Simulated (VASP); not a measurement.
Br: relaxation of cell and atoms with r2SCAN

Br:

```xyz
1
Lattice="3.0600 0.0000 0.0000 0.0000 3.0600 0.0000 0.0000 0.0000 3.0600" Properties=species:S:1:pos:R:3 pbc="T T T"
Br    0.0000    0.0000    0.0000
```

```json
{
 "Program": "VASP 6.6.1",
 "Task": "relaxation of cell and atoms",
 "Functional": "r2SCAN",
 "Potentials or basis": "VASP PAW PBE potentials, release 64 (Br)",
 "Cutoff": "550 eV",
 "k mesh": "7 × 7 × 7",
 "Occupations": "fermi-dirac, width 0.1 eV",
 "Spin": "no spin polarisation",
 "Target pressure": "30 GPa",
 "Dipole correction": "no",
 "Further INCAR settings": "ALGO = Normal; EDIFF = 1e-07; IBRION = 2; EDIFFG = -0.02; NSW = 60; ISIF = 3"
}
```

```
Relaxed volume                                             : 20.37 Å³/atom
Relaxed cell                                               : a = 2.731 Å, b = 2.731 Å, c = 2.731 Å, α = 90.00°, β = 90.00°, γ = 90.00°
Space group after relaxing (to 0.1 Å)                      : Pm-3m (No. 221)
Energy change on relaxing (the run minimises the enthalpy) : +572.9 meV/atom
Ionic steps                                                : 17
Pressure after relaxing                                    : 30.0 GPa
Band gap on the k mesh                                     : zero (an odd number of electrons rules out a gap without spin polarisation)
```

Step by step:
```csv
step,energy change (eV),largest force (eV/Å),pressure (GPa),volume (Å³)
1,0.0000,0.0000,0.62,28.65
2,5.7826,0.0000,218.43,11.92
3,0.3295,0.0000,19.62,21.96
4,0.4863,0.0000,26.38,20.86
5,0.5767,0.0000,30.17,20.34
6,0.5494,0.0000,29.03,20.49
7,0.5508,0.0000,29.08,20.49
8,0.5550,0.0000,29.26,20.46
9,0.5551,0.0000,29.26,20.46
10,0.5553,0.0000,29.27,20.46
11,0.5557,0.0000,29.29,20.46
12,0.5565,0.0000,29.32,20.45
13,0.5582,0.0000,29.39,20.44
14,0.5615,0.0000,29.53,20.43
15,0.5683,0.0000,29.81,20.39
16,0.5819,0.0000,30.38,20.32
17,0.5729,0.0000,30.02,20.37
```

Final structure:
```
Br
1.0
     2.73085    0.00000    0.00000
     0.00000    2.73085    0.00000
     0.00000    0.00000    2.73085
Br
1
Cartesian
  0.0000 0.0000 0.0000
```

Levels at points of the mesh, in eV from the Fermi level:
| k point | band 1 | band 2 | band 3 | band 4 | band 5 | band 6 | band 7 |
| --- | --- | --- | --- | --- | --- | --- | --- |
| (0.00, 0.00, 0.00) | -19.47 | -0.16 | -0.16 | -0.16 | 8.22 | 8.22 | 8.30 |

Run time: 2.3 min on 1 thread of Intel Xeon 8481C, on a shared host, peak memory 0.15 GiB.

Caveat: the cell is relaxed towards a set pressure, so the run minimises the enthalpy, not the energy; the volume moved by over 15 % at a fixed basis, so the end points are rough; the PAW data sets were made with another functional, which shifts forces and pressure a little; an odd number of electrons without spin polarisation forces a metal; a magnetic or distorted state may lie lower.
